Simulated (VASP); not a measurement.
A run of VASP 6.6.1 is set up as follows.

INCAR

```
SYSTEM = AlP
ALGO = Normal
EDIFF = 1E-6
ENCUT = 500
GGA = PE
GGA_COMPAT = .FALSE.
ISIF = 2
ISMEAR = 0
LASPH = .TRUE.
LCHARG = .FALSE.
LREAL = .FALSE.
LWAVE = .FALSE.
NBANDS = 11
NELM = 120
PREC = Accurate
SIGMA = 0.01
```

File KPOINTS:

```
k-points
0
G
  2 2 2
  0 0 0
```

POSCAR

```
AlP
1.0
    0.0000000000      2.6861190000      2.6861190000
    2.6861190000      0.0000000000      2.6861190000
    2.6861190000      2.6861190000      0.0000000000
Al P
1 1
Direct
    0.0000000000      0.0000000000      0.0000000000
    0.2500000000      0.2500000000      0.2500000000
```

Potentials or basis: VASP PAW PBE potentials, release 64 (Al, P).

The run is started by

```sh
$ cat potpaw_PBE.64/Al/POTCAR potpaw_PBE.64/P/POTCAR > POTCAR
$ mpirun -np 1 vasp_std > vasp.out
```

Q: Predict the band gap on the k mesh.

A: 1.27 eV, indirect (least direct gap 3.56 eV).

Q: Estimate the pressure.

A: 14.0 GPa.

Caveat: the k points lie up to 1.01 Å⁻¹ apart. A k mesh can miss the band edges.

Time and hardware: the PBE single point behind this (2 atoms in its input) needed 3 s of wall time on one MPI rank of AMD EPYC 7R43 (Zen 3). The host was shared with other jobs, which can slow a run.
